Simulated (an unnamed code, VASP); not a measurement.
## One calculation of AlN, two programs

```xyz
2
Lattice="3.1100 0.0000 0.0000 -1.5550 2.6933 0.0000 0.0000 0.0000 28.0000" Properties=species:S:1:pos:R:3 pbc="T T T"
Al    0.0000    1.7956   14.0715
N     1.5550    0.8978   13.9285
```

Alike in both runs: task single point; functional r2SCAN; k mesh 9 × 9 × 1; occupations gaussian, width 0.02 eV; no spin polarisation.

|  | VASP | unnamed code |
| --- | --- | --- |
| version | VASP 6.6.1 | unnamed code |
| potentials or method | VASP PAW PBE potentials, release 64 (Al, N), cutoff 580 eV | scalar-relativistic, plane waves, PAW |
| valence electrons in the cell | 8 | 8 |

The unnamed code gave:

- gap on the k mesh at the Fermi level (eV): 3.23
- least direct gap on the mesh (eV): 3.88
- rms of the force components (eV/Å): 0.545

**Question.** What did VASP give for the same quantities?

**Answer.** gap on the k mesh at the Fermi level (eV): 3.23; least direct gap on the mesh (eV): 3.89; rms of the force components (eV/Å): 0.550.

VASP's potentials were made for PBE, not for r2SCAN. Atom by atom the forces differ by 0.005 eV/Å (rms over components). With one functional, cell and mesh, what is left measures potentials, basis and numerics.

Cost of the runs:

|  | VASP | unnamed code |
| --- | --- | --- |
| wall time | not given | 2.1 s |
| run on | 1 core | 4 threads |
| processor | Intel Xeon 6975P-C (Granite Rapids) | Intel Xeon 6975P-C (Granite Rapids) |
| launch command | `mpirun -np 1 vasp_std > vasp.out` | `dft run input.yaml --threads 4 --pin off --max-ram 12288MiB --backend cpu --events-out ev --progress --plain --runs-dir out` |

Each run was timed once on a shared host, so it is rough. A run may also have computed things that aren't shown. The unnamed code was a development build. These times show the scale of the cost.
